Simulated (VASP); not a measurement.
Sc2Ta, 6 atoms in the cell. It takes space group P4/nmm (No. 129, tetragonal). Conventional cell: a = 3.425 Å, b = 3.425 Å, c = 11.594 Å, α = 90.00°, β = 90.00°, γ = 90.00°. Sc (site symmetry 4mm) has 13 Sc at 3.19 to 4.36 Å and 1 Ta at 4.10 Å within 4.4 Å. Within 4.0 Å of Sc (site symmetry 4mm) lie 5 Ta at 3.03 to 3.14 Å and 8 Sc at 3.33 to 3.42 Å. Within 3.6 Å of Ta (site symmetry 4mm) lie 8 Ta at 2.76 to 3.42 Å and 5 Sc at 3.03 to 3.14 Å. 

```yaml
Program: VASP 6.6.1
Task: single point
Functional: PBE
Potentials_or_basis: VASP PAW PBE potentials, release 64 (Sc_sv, Ta_pv)
Cutoff: 500 eV
k_mesh: 5 × 5 × 2
Occupations: gaussian, width 0.2 eV
Spin: no spin polarisation
Dipole_correction: no
Further_INCAR_settings: ALGO = Normal; EDIFF = 1e-06; NBANDS = 42
```

Potentials or basis: VASP PAW PBE potentials, release 64 (Sc_sv, Ta_pv).

Command:

```console
$ cat potpaw_PBE.64/Sc_sv/POTCAR potpaw_PBE.64/Ta_pv/POTCAR > POTCAR
$ mpirun -np 1 vasp_std > vasp.out
```

Hardware: 1 thread of Intel Xeon 8481C, on a shared host.

Question: How long does it take, and how much memory?

Answer: Run time: 2.9 min on 1 thread of Intel Xeon 8481C, on a shared host, peak memory 0.27 GiB. Counts: scf iterations 16, k points 12.
